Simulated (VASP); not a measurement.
Here is a VASP 6.6.1 calculation.

File POSCAR:

```
WS2
1.0
    3.1709030096      0.0000000000      0.0000000000
   -1.5854515048      2.7460825592      0.0000000000
    0.0000000000      0.0000000000     43.9001414432
W S
2 4
Direct
    0.3333333333      0.6666666667      0.2467723979
    0.3333333333      0.6666666667      0.3910387589
    0.6666666667      0.3333333333      0.2823403985
    0.6666666667      0.3333333333      0.2111852019
    0.0000000000      0.0000000000      0.4266259550
    0.0000000000      0.0000000000      0.3554707583
```

The input INCAR.step1:

```
SYSTEM = WS2
PREC = Accurate
ENCUT = 440
ISMEAR = 0
SIGMA = 0.01
LREAL = .False.
LASPH = .True.
NELM = 120
LDIPOL = .True.
IDIPOL = 3
DIPOL = 0.5 0.5 0.319
NBANDS = 35
GGA = PE
ALGO = Normal
EDIFF = 1E-5
LWAVE = .True.
LCHARG = .False.
GGA_COMPAT = .False.
NELMDL = -8
```

Contents of INCAR.step2:

```
SYSTEM = WS2
PREC = Accurate
ENCUT = 440
EDIFF = 1E-6
ISMEAR = 0
SIGMA = 0.01
LREAL = .False.
LASPH = .True.
NELM = 120
ALGO = Normal
ISIF = 2
LWAVE = .False.
LCHARG = .False.
LDIPOL = .True.
IDIPOL = 3
DIPOL = 0.5 0.5 0.319
METAGGA = R2SCAN
LMIXTAU = .True.
NBANDS = 35
ISTART = 1
GGA_COMPAT = .False.
```

The input KPOINTS:

```
Automatic mesh
0
Gamma
  12 12 1
  0 0 0
```

Potentials or basis: VASP PAW PBE potentials, release 64 (W_sv, S).

Launch:

```console
$ cat potpaw_PBE.64/W_sv/POTCAR potpaw_PBE.64/S/POTCAR > POTCAR
$ cp INCAR.step1 INCAR
$ mpirun -np 1 vasp_std > vasp.out
$ cp INCAR.step2 INCAR
$ mpirun -np 1 vasp_std > vasp.out
```

(1) What does it give for the band gap on the k mesh?

(2) What does it give for the largest force?

## Answers

(1) 1.58 eV (least direct gap 1.97 eV).

(2) 0.035 eV/Å.

Caveat: the PAW data sets were made with another functional, which shifts forces and pressure a little; spin-orbit coupling is left out, which moves the levels of the heavy elements.

Time and hardware: the r2SCAN single point behind this (6 atoms in its input) took 40 min of wall time on one MPI rank of virtual AMD Turin. The host was shared, so the time is rough.
